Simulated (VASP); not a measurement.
# NiO (Fm-3m) in VASP: single point with PBE+U

Aim: the single point of NiO with PBE+U.

Everything below comes from runs of VASP 6.6.1. Logs are shortened: lines on timing, memory, paths and dates and some standing lists are left out, and cuts for length are marked.

**1. The cell of the first run**

Symmetry: Fm-3m, No. 225, cubic system. The conventional cell has a = 4.268 Å, b = 4.268 Å, c = 4.268 Å, α = 90.00°, β = 90.00°, γ = 90.00°. Ni (site symmetry m-3m) has 6 O at 2.13 Å within 2.8 Å. Within 2.8 Å of O (site symmetry m-3m) lie 6 Ni at 2.13 Å.

**2. Single point, PBE+U, collinear spin, antiferromagnetic start**

The input, INCAR:

```
SYSTEM = NiO
PREC = Accurate ; ENCUT = 520
EDIFF = 1E-7 ; ISMEAR = 0
SIGMA = 0.05 ; LREAL = .FALSE.
LASPH = .TRUE. ; NELM = 150
ALGO = Normal ; ISIF = 2
LWAVE = .FALSE. ; LCHARG = .TRUE.
ISPIN = 2 ; MAGMOM = 2 -2 0 0
LORBIT = 11 ; LMAXMIX = 4
LDAU = .TRUE. ; LDAUTYPE = 2
LDAUL = 2 -1 ; LDAUU = 6.2 0
LDAUJ = 0 0 ; LDAUPRINT = 1
GGA = PE ; LELF = .TRUE.
LVHAR = .TRUE. ; NBANDS = 28
```

The input, KPOINTS:

```
Automatic mesh
0
G
  10 10 10
  0 0 0
```

The input, POSCAR:

```
NiO
1.0
   -2.1337902789     -2.1337902789      4.2675805578
   -4.2675805578     -2.1337902789      2.1337902789
   -2.1337902789     -4.2675805578      2.1337902789
Ni O
2 2
Direct
    0.0000000000      0.0000000000      0.0000000000
    0.5000000000      0.5000000000      0.5000000000
    1.2500000000     -0.7500000000     -0.7500000000
    1.7500000000     -0.2500000000     -0.2500000000
```

Potentials or basis: VASP PAW PBE potentials, release 64 (Ni, O).

Run with:

```
$ cat potpaw_PBE.64/Ni/POTCAR potpaw_PBE.64/O/POTCAR > POTCAR
$ mpirun -np 1 vasp_std > vasp.out
```

OUTCAR:

```text
SYSTEM = NiO
   PREC = Accurate
   ENCUT = 520
   EDIFF = 1E-7
   ISMEAR = 0
   LREAL = .FALSE.
   LASPH = .TRUE.
   NELM = 150
   ISIF = 2
   ISPIN = 2
   LORBIT = 11
   GGA = PE

 ion  position               nearest neighbor table
   1  0.000  0.000  0.000-   4 2.13   4 2.13   4 2.13   3 2.13   3 2.13   3 2.13   2 3.02   2 3.02
                             2 3.02   2 3.02   2 3.02   2 3.02
   2  0.500  0.500  0.500-   3 2.13   3 2.13   3 2.13   4 2.13   4 2.13   4 2.13   1 3.02   1 3.02
                             1 3.02   1 3.02   1 3.02   1 3.02
   3  0.250  0.250  0.250-   1 2.13   1 2.13   1 2.13   2 2.13   2 2.13   2 2.13
   4  0.750  0.750  0.750-   2 2.13   2 2.13   2 2.13   1 2.13   1 2.13   1 2.13

  LATTYP: Found a trigonal (rhomboedric) cell.
 ALAT       =     5.2266974014
 COS(alpha) =     0.8333333333

  Lattice vectors:

 A1 = (  -2.1337902789,  -2.1337902789,   4.2675805578)
 A2 = (  -4.2675805578,  -2.1337902789,   2.1337902789)
 A3 = (  -2.1337902789,  -4.2675805578,   2.1337902789)

Analysis of symmetry for initial positions (statically):
=====================================================================
 Subroutine PRICEL returns following result:

  LATTYP: Found a face centered cubic cell.
 ALAT       =     4.2675805578
[... 12 lines left out ...]
 Subroutine GETGRP returns: Found 12 space group operations
 (whereof 12 operations were pure point group operations)
 out of a pool of 12 trial point group operations.

The static configuration has the point symmetry D_3d.

Analysis of symmetry for dynamics (positions and initial velocities):
=====================================================================
 Subroutine PRICEL returns following result:

  LATTYP: Found a face centered cubic cell.
 ALAT       =     4.2675805578
[... 12 lines left out ...]
 Subroutine GETGRP returns: Found 12 space group operations
 (whereof 12 operations were pure point group operations)
 out of a pool of 12 trial point group operations.

The dynamic configuration has the point symmetry D_3d.

Analysis of structural, dynamic, and magnetic symmetry:
=====================================================================
 Subroutine PRICEL returns following result:
[... 221 lines left out ...]
  o =  0.9800  v =  0.4554  0.8146  0.0001 -0.3592 -0.0001  0.0000  0.0000  0.0000  0.0000  0.0000      0.0000  0.0000  0.0000  0.0000  0.0000  0.0000  0.0000  0.0000  0.0000  0.0000
  o =  0.9801  v = -0.5774  0.5774 -0.0000  0.5774 -0.0000  0.0000  0.0000  0.0000  0.0000  0.0000      0.0000  0.0000  0.0000  0.0000  0.0000  0.0000  0.0000  0.0000  0.0000  0.0000
  o =  0.9819  v =  0.0000  0.0000  0.0000  0.0000  0.0000  0.5774 -0.5774 -0.0000 -0.5774  0.0000      0.0000  0.0000  0.0000  0.0000  0.0000  0.0000  0.0000  0.0000  0.0000  0.0000
  o =  0.9819  v =  0.0000  0.0000  0.0000  0.0000  0.0000 -0.0110 -0.7125 -0.0000  0.7016  0.0016      0.0000  0.0000  0.0000  0.0000  0.0000  0.0000  0.0000  0.0000  0.0000  0.0000
  o =  0.9819  v =  0.0000  0.0000  0.0000  0.0000  0.0000  0.8164  0.3987  0.0016  0.4177  0.0000      0.0000  0.0000  0.0000  0.0000  0.0000  0.0000  0.0000  0.0000  0.0000  0.0000
  o =  1.0227  v =  0.0000  0.0000  0.0000  0.0000  0.0000  0.0000  0.0011 -0.0000 -0.0011  1.0000      0.0000  0.0000  0.0000  0.0000  0.0000  0.0000  0.0000  0.0000  0.0000  0.0000
  o =  1.0227  v =  0.0000  0.0000  0.0000  0.0000  0.0000  0.0013  0.0007 -1.0000  0.0007 -0.0000      0.0000  0.0000  0.0000  0.0000  0.0000  0.0000  0.0000  0.0000  0.0000  0.0000

 number of electron      31.9999988 magnetization       0.0000000

 Free energy of the ion-electron system (eV)
  ---------------------------------------------------
  ext. energy  EPLUGINS =         0.00000000
  ---------------------------------------------------
  free energy    TOTEN  =       -20.40964456 eV

  energy without entropy =      -20.40964456  energy(sigma->0) =      -20.40964456

 E-fermi :   5.7694     XC(G=0): -12.2708

 val. band max:        5.4991369599   @ k =   0.5000   0.5000   0.5000
 cond. band min:       8.4501394615   @ k =   0.0000   0.0000   0.0000
 fundamental gap:      2.9510025016
 Fermi energy:         5.7694152130

 spin component 1

 k-point     1 :       0.0000    0.0000    0.0000
  band No.  band energies     occupation
      1     -12.2699      1.00000
      2     -11.0022      1.00000
      3      -1.0265      1.00000
      4      -0.5718      1.00000
      5      -0.5718      1.00000
      6       1.2326      1.00000
[... 1481 lines left out ...]
     27      24.3061      0.00000
     28      26.7773      0.00000

 [... further k-points ...]
[... 5 lines left out ...]
  --------------------------------------------------------------------------------------
  -------------------------------------------------------------------------------------
  Total       -2.3404618     -2.3404618     -2.3404618     -0.0108646      0.0108646      0.0108646
  in kB      -96.4932526    -96.4932526    -96.4932526     -0.4479306      0.4479306      0.4479306
  external PRESSURE =     -96.4932526 kB  Pullay stress =       0.0000000 kB

 VOLUME and BASIS-vectors are now :
 -----------------------------------------------------------------------------
  energy-cutoff  :      520.00
  volume of cell :       38.86
      direct lattice vectors                 reciprocal lattice vectors
    -2.133790279 -2.133790279  4.267580558     0.117162405  0.117162405  0.351487214
    -4.267580558 -2.133790279  2.133790279    -0.351487214  0.117162405 -0.117162405
    -2.133790279 -4.267580558  2.133790279     0.117162405 -0.351487214 -0.117162405

 POSITION                                       TOTAL-FORCE (eV/Angst)
 -----------------------------------------------------------------------------------
      0.00000      0.00000      0.00000         0.000000      0.000000     -0.000000
     -4.26758     -4.26758      4.26758         0.000000      0.000000      0.000000
     -2.13379     -2.13379      2.13379        -0.000000     -0.000000     -0.000000
     -6.40137     -6.40137      6.40137         0.000000      0.000000     -0.000000
 -----------------------------------------------------------------------------------
    total drift:                                0.000000      0.000000      0.000000

  FREE ENERGIE OF THE ION-ELECTRON SYSTEM (eV)
  ---------------------------------------------------
  free  energy   TOTEN  =       -20.4096445554 eV

  energy  without entropy=      -20.4096445554  energy(sigma->0) =      -20.40964456

 total charge

# of ion       s       p       d       tot
------------------------------------------
    1        0.324   0.375   8.189   8.888
    2        0.324   0.375   8.189   8.888
    3        1.550   3.440   0.000   4.990
    4        1.550   3.440   0.000   4.990
--------------------------------------------------
tot          3.748   7.631  16.379  27.757

 magnetization (x)

# of ion       s       p       d       tot
------------------------------------------
    1       -0.001  -0.004   1.766   1.761
    2        0.001   0.004  -1.766  -1.761
    3        0.000   0.000   0.000   0.000
    4        0.000   0.000   0.000   0.000
--------------------------------------------------
tot          0.000   0.000   0.000   0.000
```

stdout:

```text
POSCAR found type information on POSCAR NiO
 POSCAR found :  2 types and       4 ions
 scaLAPACK will be used
 LDA part: xc-table for (Slater+PW92), standard interpolation
 POSCAR, INCAR and KPOINTS ok, starting setup
 FFT: planning ... GRIDC
 FFT: planning ... GRID_SOFT
 FFT: planning ... GRID
 WAVECAR not read
 entering main loop
```

Run time: 10 min. Hardware: 1 thread of Intel Xeon Platinum 8488C (Sapphire Rapids), shared host; peak memory 0.41 GiB.

What came out:

```
Free energy                                           : -20.4096 eV
Pressure                                              : -9.6 GPa
Band gap on the k mesh                                : 2.95 eV
Net moment                                            : 0.00 μB per cell
Site moments                                          : Ni +1.76, -1.76; O +0.00 μB
Valence electrons inside the program's atomic spheres : Ni 8.89; O 4.99
```

Levels at points of the mesh, in eV from the valence-band top:
Spin up:
| k point | band 13 | band 14 | band 15 | band 16 | band 17 | band 18 | band 19 | band 20 |
| --- | --- | --- | --- | --- | --- | --- | --- | --- |
| (0.00, 0.00, 0.00) | -0.69 | -0.65 | -0.65 | -0.65 | 2.95 | 4.21 | 4.21 | 7.10 |
| (0.50, 0.00, 0.00) | -1.87 | -1.64 | -1.22 | -0.58 | 4.14 | 4.16 | 8.65 | 8.95 |
| (0.50, 0.50, 0.00) | -1.93 | -1.93 | -0.62 | -0.53 | 4.38 | 4.50 | 7.10 | 7.39 |
| (0.50, 0.50, 0.50) | -1.22 | -1.22 | 0.00 | 0.00 | 4.09 | 4.09 | 5.66 | 5.78 |
Spin down:
| k point | band 13 | band 14 | band 15 | band 16 | band 17 | band 18 | band 19 | band 20 |
| --- | --- | --- | --- | --- | --- | --- | --- | --- |
| (0.00, 0.00, 0.00) | -0.69 | -0.65 | -0.65 | -0.65 | 2.95 | 4.21 | 4.21 | 7.10 |
| (0.50, 0.00, 0.00) | -1.87 | -1.64 | -1.22 | -0.58 | 4.14 | 4.16 | 8.65 | 8.95 |
| (0.50, 0.50, 0.00) | -1.93 | -1.93 | -0.62 | -0.53 | 4.38 | 4.50 | 7.10 | 7.39 |
| (0.50, 0.50, 0.50) | -1.22 | -1.22 | 0.00 | 0.00 | 4.09 | 4.09 | 5.66 | 5.78 |

Eigenvalues of the final occupation matrices:
```
    site  spin  trace               eigenvalues
site 1 d     1   4.99  0.98 0.98 0.98 1.02 1.02
site 1 d     2   3.22  0.14 0.14 0.98 0.98 0.98
site 2 d     1   3.22  0.14 0.14 0.98 0.98 0.98
site 2 d     2   4.99  0.98 0.98 0.98 1.02 1.02
```

Caveat: the cell stands under tension. The state reached can hang on the start; a lower one may exist.
